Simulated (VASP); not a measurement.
# Hf (Fm-3m) in VASP: a series of runs

Hf is run at these levels: PBE; tasks: electric field gradients, density of states.

Everything below comes from runs of VASP 6.6.1. Logs are shortened: lines on timing, memory, paths and dates and some standing lists are left out, and cuts for length are marked.

### 1 The cell of the first run

It takes space group Fm-3m (No. 225, cubic). Conventional cell: a = 4.485 Å, b = 4.485 Å, c = 4.485 Å, α = 90.00°, β = 90.00°, γ = 90.00°. Within 4.2 Å of Hf (site symmetry m-3m) lie 12 Hf at 3.17 Å.

### 2 Electric field gradients, PBE

INCAR

```
ALGO = Normal
EDIFF = 1E-8
ENCUT = 520
GGA = PE
ISIF = 2
ISMEAR = -1
LASPH = T
LCHARG = F
LEFG = T
LREAL = F
LWAVE = F
NBANDS = 11
NELM = 60
PREC = Accurate
SIGMA = 0.05
```

KPOINTS

```
k-points
0
Gamma
  13 13 13
```

POSCAR

```
Hf
1.0
    0.0000000000      2.2424017025      2.2424017025
    2.2424017025      0.0000000000      2.2424017025
    2.2424017025      2.2424017025      0.0000000000
Hf
1
Direct
    0.0000000000      0.0000000000      0.0000000000
```

Potentials or basis: VASP PAW PBE potentials, release 64 (Hf_pv).

Run with:

```
$ cat potpaw_PBE.64/Hf_pv/POTCAR > POTCAR
$ mpirun -np 1 vasp_std > vasp.out
```

OUTCAR:

```text
EDIFF = 1E-8
   ENCUT = 520
   GGA = PE
   ISIF = 2
   ISMEAR = -1
   LASPH = T
   LREAL = F
   NELM = 60
   PREC = Accurate

 ion  position               nearest neighbor table
   1  0.000  0.000  0.000-

  LATTYP: Found a face centered cubic cell.
 ALAT       =     4.4848034050

  Lattice vectors:

 A1 = (   0.0000000000,   2.2424017025,   2.2424017025)
 A2 = (   2.2424017025,   0.0000000000,   2.2424017025)
 A3 = (   2.2424017025,   2.2424017025,   0.0000000000)

Analysis of symmetry for initial positions (statically):
=====================================================================
 Subroutine PRICEL returns:
 Original cell was already a primitive cell.

 Routine SETGRP: Setting up the symmetry group for a
 face centered cubic supercell.

 Subroutine GETGRP returns: Found 48 space group operations
[... 9 lines left out ...]

 Routine SETGRP: Setting up the symmetry group for a
 face centered cubic supercell.

 Subroutine GETGRP returns: Found 48 space group operations
[... 11 lines left out ...]
                                     Primitive cell

  volume of cell :      22.5512

  direct lattice vectors                    reciprocal lattice vectors
     0.000000000  2.242401703  2.242401703    -0.222975214  0.222975214  0.222975214
     2.242401703  0.000000000  2.242401703     0.222975214 -0.222975214  0.222975214
     2.242401703  2.242401703  0.000000000     0.222975214  0.222975214 -0.222975214

  length of vectors
     3.171234900  3.171234900  3.171234900     0.386204400  0.386204400  0.386204400

  position of ions in fractional coordinates (direct lattice)
     0.000000000  0.000000000  0.000000000

  ion indices of the primitive-cell ions
   primitive index   ion index
                 1           1

----------------------------------------------------------------------------------------

 KPOINTS: k-points

Automatic generation of k-mesh.
 Grid dimensions read from file:
 generate k-points for:   13   13   13

 Generating k-lattice:

  Cartesian coordinates                     Fractional coordinates (reciprocal lattice)
    -0.017151940  0.017151940  0.017151940     0.076923077  0.000000000  0.000000000
     0.017151940 -0.017151940  0.017151940     0.000000000  0.076923077  0.000000000
     0.017151940  0.017151940 -0.017151940     0.000000000  0.000000000  0.076923077

  Length of vectors
     0.029708031  0.029708031  0.029708031

  Shift w.r.t. Gamma in fractional coordinates (k-lattice)
     0.000000000  0.000000000  0.000000000

 Subroutine IBZKPT returns following result:
 ===========================================

 Found     84 irreducible k-points:

 Following reciprocal coordinates:
            Coordinates               Weight
  0.000000  0.000000  0.000000      1.000000
  0.076923  0.000000  0.000000      8.000000
  0.153846  0.000000  0.000000      8.000000
  0.230769  0.000000  0.000000      8.000000
  0.307692  0.000000  0.000000      8.000000
  0.384615  0.000000  0.000000      8.000000
[... 16 lines left out ...]
  0.384615  0.153846  0.000000     24.000000
  0.461538  0.153846  0.000000     24.000000
 [... further k-points ...]
   k-points           NKPTS =     84   k-points in BZ     NKDIM =     84   number of bands    NBANDS=     11
   number of dos      NEDOS =    301   number of ions     NIONS =      1
   total plane-waves  NPLWV =  13824
   dimension x,y,z NGX =    24 NGY =   24 NGZ =   24
   dimension x,y,z NGXF=    48 NGYF=   48 NGZF=   48
   ions per type =               1
   NGX,Y,Z   is equivalent  to a cutoff of  12.58, 12.58, 12.58 a.u.
   NGXF,Y,Z  is equivalent  to a cutoff of  25.16, 25.16, 25.16 a.u.
 SYSTEM =  unknown system
   PREC   = accura    normal or accurate (medium, high low for compatibility)
   ISTART =      0    job   : 0-new  1-cont  2-samecut
   ICHARG =      2    charge: 1-file 2-atom 10-const
   ISPIN  =      1    spin polarized calculation?
   LNONCOLLINEAR =      F non collinear calculations
   LSORBIT =      F    spin-orbit coupling
   LASPH  =      T    aspherical Exc in radial PAW
   ENCUT  =  520.0 eV  38.22 Ry    6.18 a.u.   5.90  5.90  5.90*2*pi/ulx,y,z
   NELM   =     60;   NELMIN=  2; NELMDL= -5     # of ELM steps
   EDIFF  = 0.1E-07   stopping-criterion for ELM
   LREAL  =      F    real-space projection
   EDIFFG = 0.1E-06   stopping-criterion for IOM
   NSW    =      0    number of steps for IOM
   IBRION =     -1    ionic relax: 0-MD 1-quasi-New 2-CG
   NFREE  =      0    steps in history (QN), initial steepest desc. (CG)
   ISIF   =      2    stress and relaxation
   ISYM   =      2    0-nonsym 1-usesym 2-fastsym
   POTIM  = 0.5000    time-step for ionic-motion
   TEBEG  =    0.0;   TEEND  =   0.0 temperature during run
   PSTRESS=    0.0 pullay stress
   NELECT =      10.0000    total number of electrons
   NUPDOWN=      -1.0000    fix difference up-down
   EMIN   =  10.00;   EMAX   =-10.00  energy-range for DOS
   EFERMI =   0.00;   METHOD = LEGACY
   ISMEAR =    -1;   SIGMA  =   0.05  broadening in eV -4-tet -1-fermi 0-gaus
   EFERMI_NEDOS =   21; number of points for ismear=-14 and -15
   IALGO  =     38    algorithm
   IMIX   =      4    mixing-type and parameters
     AMIX     =   0.40;   BMIX     =  1.00
     AMIX_MAG =   1.60;   BMIX_MAG =  1.00
  volume/ion in A,a.u.               =      22.55       152.18
  Fermi-wavevector in a.u.,A,eV,Ry     =   1.248393  2.359121 21.204486  1.558486
  Thomas-Fermi vector in A             =   2.382482
   LORBIT       =      0    0 simple, 1 ext, 2 COOP (PROOUT), +10 PAW based schemes
   GGA     = PE    functional components
   LHFCALC =     F    Hartree Fock is set to
   AEXX    =    0.0000 exact exchange contribution
   IVDW    =     0    specifies the selected vdW correction
   LEPSILON=     F    determine dielectric tensor
   LRPA    =     F    only Hartree local field effects (RPA)
 non-spin polarized calculation
  energy-cutoff  :      520.00
  volume of cell :       22.55
 maximum number of plane-waves:       620
   NGX = 11   NGY = 11   NGZ = 11

 number of electron      10.0000000 magnetization

 number of electron       9.9999999 magnetization

 Free energy of the ion-electron system (eV)
  ---------------------------------------------------
  ext. energy  EPLUGINS =         0.00000000
  ---------------------------------------------------
  free energy    TOTEN  =        -9.85934161 eV

  energy without entropy =       -9.84718050  energy(sigma->0) =       -9.85326105

 E-fermi :   4.6756     XC(G=0): -11.2493

 val. band max:        4.6616769661   @ k =   0.3077   0.0000   0.0000
 cond. band min:       4.6925785869   @ k =  -0.2308   0.0769   0.0000
 fundamental gap:      0.0309016208
 Fermi energy:         4.6756065841

 k-point     1 :       0.0000    0.0000    0.0000
  band No.  band energies     occupation
      1     -25.3574      2.00000
      2     -25.3574      2.00000
      3     -25.3574      2.00000
      4      -2.4977      2.00000
      5       6.0863      0.00000
      6       6.0863      0.00000
      7       6.0863      0.00000
      8       8.8476      0.00000
      9       8.8476      0.00000
     10      15.9743      0.00000
     11      17.7261      0.00000

 k-point     2 :       0.0769    0.0000    0.0000
  band No.  band energies     occupation
      1     -25.4055      2.00000
      2     -25.3635      2.00000
      3     -25.3635      2.00000
      4      -2.2933      2.00000
      5       5.8788      0.00000
      6       6.1834      0.00000
      7       6.1834      0.00000
      8       8.7425      0.00000
      9       8.7425      0.00000
     10      16.4279      0.00000
     11      17.7252      0.00000

 k-point     3 :       0.1538    0.0000    0.0000
  band No.  band energies     occupation
      1     -25.5368      2.00000
      2     -25.3804      2.00000
      3     -25.3804      2.00000
      4      -1.7128      2.00000
      5       5.3958      0.00000
      6       6.3940      0.00000
      7       6.3940      0.00000
      8       8.5755      0.00000
      9       8.5755      0.00000
     10      17.2247      0.00000
     11      17.7233      0.00000

 k-point     4 :       0.2308    0.0000    0.0000
  band No.  band energies     occupation
      1     -25.7171      2.00000
      2     -25.4041      2.00000
      3     -25.4041      2.00000
      4      -0.8623      2.00000
      5       4.9072      0.01929
      6       6.4654      0.00000
      7       6.4654      0.00000
      8       8.7226      0.00000
      9       8.7226      0.00000
     10      16.2632      0.00000
     11      17.7273      0.00000

 k-point     5 :       0.3077    0.0000    0.0000
  band No.  band energies     occupation
      1     -25.9029      2.00000
      2     -25.4291      2.00000
      3     -25.4291      2.00000
      4       0.0522      2.00000
      5       4.6617      1.13840
      6       6.2801      0.00000
      7       6.2801      0.00000
      8       9.3590      0.00000
      9       9.3590      0.00000
     10      15.2549      0.00000
     11      17.7210      0.00000
[... 211 lines left out ...]
 k-point    21 :       0.2308    0.1538    0.0000
  band No.  band energies     occupation
      1     -25.6484      2.00000
      2     -25.4497      2.00000
      3     -25.4439      2.00000
      4      -0.8052      2.00000
      5       4.5908      1.68993
      6       6.5656      0.00000
      7       7.0090      0.00000
      8       7.4897      0.00000
      9       9.4458      0.00000
     10      17.7186      0.00000
     11      18.3977      0.00000

 k-point    22 :       0.3077    0.1538    0.0000
  band No.  band energies     occupation
      1     -25.8011      2.00000
      2     -25.4776      2.00000
      3     -25.4739      2.00000
      4       0.0568      2.00000
      5       4.2526      1.99958
      6       5.9412      0.00000
      7       7.0666      0.00000
      8       8.3176      0.00000
      9       9.9054      0.00000
     10      17.1487      0.00000
     11      17.7380      0.00000

 k-point    23 :       0.3846    0.1538    0.0000
  band No.  band energies     occupation
      1     -25.9450      2.00000
      2     -25.5121      2.00000
      3     -25.4971      2.00000
      4       0.9322      2.00000
      5       4.1307      1.99996
      6       5.4749      0.00000
      7       6.8881      0.00000
      8       9.4183      0.00000
      9      10.5745      0.00000
     10      15.6981      0.00000
     11      17.7294      0.00000

 k-point    24 :       0.4615    0.1538    0.0000
  band No.  band energies     occupation
      1     -26.0480      2.00000
      2     -25.5506      2.00000
      3     -25.5040      2.00000
      4       1.5432      2.00000
      5       4.2180      1.99979
      6       5.3502      0.00000
      7       6.6567      0.00000
      8      10.6219      0.00000
      9      11.0245      0.00000
     10      14.1236      0.00000
     11      17.5658      0.00000

 [... further k-points ...]
[... 5 lines left out ...]
  --------------------------------------------------------------------------------------
  -------------------------------------------------------------------------------------
  Total       -0.0589426     -0.0589426     -0.0589426      0.0000000      0.0000000      0.0000000
  in kB       -4.1876409     -4.1876409     -4.1876409      0.0000000      0.0000000      0.0000000
  external PRESSURE =      -4.1876409 kB  Pullay stress =       0.0000000 kB

 VOLUME and BASIS-vectors are now :
 -----------------------------------------------------------------------------
  energy-cutoff  :      520.00
  volume of cell :       22.55
      direct lattice vectors                 reciprocal lattice vectors
     0.000000000  2.242401703  2.242401703    -0.222975214  0.222975214  0.222975214
     2.242401703  0.000000000  2.242401703     0.222975214 -0.222975214  0.222975214
     2.242401703  2.242401703  0.000000000     0.222975214  0.222975214 -0.222975214

 POSITION                                       TOTAL-FORCE (eV/Angst)
 -----------------------------------------------------------------------------------
      0.00000      0.00000      0.00000         0.000000     -0.000000      0.000000
 -----------------------------------------------------------------------------------
    total drift:                               -0.000000      0.000000     -0.000000

  FREE ENERGIE OF THE ION-ELECTRON SYSTEM (eV)
  ---------------------------------------------------
  free  energy   TOTEN  =        -9.8593416124 eV

  energy  without entropy=       -9.8471804972  energy(sigma->0) =       -9.85326105

 Electric field gradients (V/A^2)
---------------------------------------------------------------------
 ion       V_xx      V_yy      V_zz      V_xy      V_xz      V_yz
---------------------------------------------------------------------
   1      -0.000     0.000    -0.000    -0.000    -0.000    -0.000
---------------------------------------------------------------------

 Electric field gradients after diagonalization (V/A^2)
 (convention: |V_zz| > |V_xx| > |V_yy|)
----------------------------------------------------------------------
 ion       V_xx      V_yy      V_zz     asymmetry (V_yy - V_xx)/ V_zz
----------------------------------------------------------------------
   1       0.000     0.000    -0.001       0.000
----------------------------------------------------------------------

           NMR quadrupolar parameters

 Cq : quadrupolar parameter    Cq=e*Q*V_zz/h
 eta: asymmetry parameters     (V_yy - V_xx)/ V_zz
 Q  : nuclear electric quadrupole moment in mb (millibarn)
----------------------------------------------------------------------
 ion       Cq(MHz)       eta       Q (mb)
----------------------------------------------------------------------
   1      -0.000       0.000       1.000
----------------------------------------------------------------------
```

Wall time 10 s (1 thread of Intel Xeon Platinum 8488C (Sapphire Rapids), shared host); peak memory 0.15 GiB.

What came out:

| Property | Result |
| --- | --- |
| Free energy | -9.8593 eV |
| Pressure | -0.4 GPa |
| Band gap on the k mesh | zero (band 5 reaches 6.09 eV, above the bottom of band 6 at 4.14 eV) |

Caveat: without QUAD_EFG the Cq values of the log hold for a quadrupole moment of 1 mb, not for the nuclei; spin-orbit coupling is left out, which moves the levels of the heavy elements.

### 3 Electric field gradients, PBE (volume scaled by 1.025)

INCAR

```
SYSTEM = Hf
PREC     = Accurate       ! precision mode
ENCUT    = 520            ! plane-wave cutoff, eV
EDIFF    = 1E-8           ! SCF threshold, eV
ISMEAR   = -1             ! smearing method
SIGMA    = 0.05           ! smearing width, eV
LREAL    = .FALSE.        ! projectors in reciprocal space
LASPH    = .TRUE.         ! aspherical terms in the spheres
NELM     = 60             ! most SCF steps
ALGO     = Normal         ! electronic algorithm
ISIF     = 2              ! what is computed and relaxed
LWAVE    = .FALSE.        ! write WAVECAR
LCHARG   = .FALSE.        ! write CHGCAR
GGA      = PE             ! functional
LEFG     = .TRUE.       
NBANDS   = 11             ! bands
```

KPOINTS

```
Automatic mesh
0
G
  13 13 13
  0 0 0
```

POSCAR

```
Hf
1.0
    0.0000000000      2.2609347884      2.2609347884
    2.2609347884      0.0000000000      2.2609347884
    2.2609347884      2.2609347884      0.0000000000
Hf
1
Direct
    0.0000000000      0.0000000000      0.0000000000
```

Potentials or basis: VASP PAW PBE potentials, release 64 (Hf_pv).

Run with:

```
$ cat potpaw_PBE.64/Hf_pv/POTCAR > POTCAR
$ mpirun -np 1 vasp_std > vasp.out
```

OUTCAR:

```text
SYSTEM = Hf
   PREC = Accurate
   ENCUT = 520
   EDIFF = 1E-8
   ISMEAR = -1
   LREAL = .FALSE.
   LASPH = .TRUE.
   NELM = 60
   ISIF = 2
   GGA = PE

 ion  position               nearest neighbor table
   1  0.000  0.000  0.000-

  LATTYP: Found a face centered cubic cell.
 ALAT       =     4.5218695768

  Lattice vectors:

 A1 = (   0.0000000000,   2.2609347884,   2.2609347884)
 A2 = (   2.2609347884,   0.0000000000,   2.2609347884)
 A3 = (   2.2609347884,   2.2609347884,   0.0000000000)

[... 539 lines left out ...]
    total drift:                               -0.000000      0.000000     -0.000000

  FREE ENERGIE OF THE ION-ELECTRON SYSTEM (eV)
  ---------------------------------------------------
  free  energy   TOTEN  =        -9.8535926793 eV

  energy  without entropy=       -9.8407637209  energy(sigma->0) =       -9.84717820

 Electric field gradients (V/A^2)
---------------------------------------------------------------------
 ion       V_xx      V_yy      V_zz      V_xy      V_xz      V_yz
---------------------------------------------------------------------
   1      -0.000     0.000    -0.000    -0.000    -0.000    -0.000
---------------------------------------------------------------------

 Electric field gradients after diagonalization (V/A^2)
 (convention: |V_zz| > |V_xx| > |V_yy|)
----------------------------------------------------------------------
 ion       V_xx      V_yy      V_zz     asymmetry (V_yy - V_xx)/ V_zz
----------------------------------------------------------------------
   1       0.000     0.000    -0.001       0.000
----------------------------------------------------------------------

           NMR quadrupolar parameters

 Cq : quadrupolar parameter    Cq=e*Q*V_zz/h
 eta: asymmetry parameters     (V_yy - V_xx)/ V_zz
 Q  : nuclear electric quadrupole moment in mb (millibarn)
----------------------------------------------------------------------
 ion       Cq(MHz)       eta       Q (mb)
----------------------------------------------------------------------
   1      -0.000       0.000       1.000
----------------------------------------------------------------------
```

OSZICAR:

```text
N       E                     dE             d eps       ncg     rms          rms(c)
DAV:   1     0.129398302479E+02    0.12940E+02   -0.56465E+03  1856   0.834E+02
DAV:   2    -0.975377534495E+01   -0.22694E+02   -0.21843E+02  2371   0.153E+02
DAV:   3    -0.102099224427E+02   -0.45615E+00   -0.45266E+00  2384   0.149E+01
DAV:   4    -0.102115900080E+02   -0.16676E-02   -0.16674E-02  2126   0.109E+00
DAV:   5    -0.102115995229E+02   -0.95149E-05   -0.95141E-05  2341   0.715E-02    0.453E+01
DAV:   6    -0.994464174642E+01    0.26696E+00   -0.22665E-01  2040   0.356E+00    0.267E+01
DAV:   7    -0.985804483996E+01    0.86597E-01   -0.33429E-01  2121   0.419E+00    0.131E+00
DAV:   8    -0.985356069800E+01    0.44841E-02   -0.22503E-02  2073   0.109E+00    0.133E-01
DAV:   9    -0.985359189133E+01   -0.31193E-04   -0.42921E-04  2219   0.158E-01    0.615E-02
DAV:  10    -0.985359356559E+01   -0.16743E-05   -0.35656E-05  2151   0.463E-02    0.541E-02
DAV:  11    -0.985359272526E+01    0.84033E-06   -0.52096E-06  2154   0.171E-02    0.312E-03
DAV:  12    -0.985359273963E+01   -0.14376E-07   -0.79913E-08  2310   0.262E-03    0.140E-03
DAV:  13    -0.985359268028E+01    0.59354E-07   -0.84426E-10  1353   0.263E-04    0.113E-04
DAV:  14    -0.985359267925E+01    0.10243E-08   -0.19200E-10  1254   0.124E-04
   1 F= -.98535927E+01 E0= -.98471782E+01  d E =-.128290E-01
```

stdout:

```text
POSCAR found type information on POSCAR Hf
 POSCAR found :  1 types and       1 ions
 scaLAPACK will be used
 LDA part: xc-table for (Slater+PW92), standard interpolation
 POSCAR, INCAR and KPOINTS ok, starting setup
 FFT: planning ... GRIDC
 FFT: planning ... GRID_SOFT
 FFT: planning ... GRID
 WAVECAR not read
 entering main loop
ion   1
```

Wall time 12 s (1 thread of Intel Xeon Platinum 8488C (Sapphire Rapids), shared host); peak memory 0.14 GiB.

What came out:

```
Free energy            : -9.8536 eV
Pressure               : -2.8 GPa
Band gap on the k mesh : zero (band 5 reaches 5.90 eV, above the bottom of band 6 at 3.99 eV)
```

Caveat: without QUAD_EFG the Cq values of the log hold for a quadrupole moment of 1 mb, not for the nuclei; spin-orbit coupling is left out, which moves the levels of the heavy elements.

(Continued in part 2 of 3.)
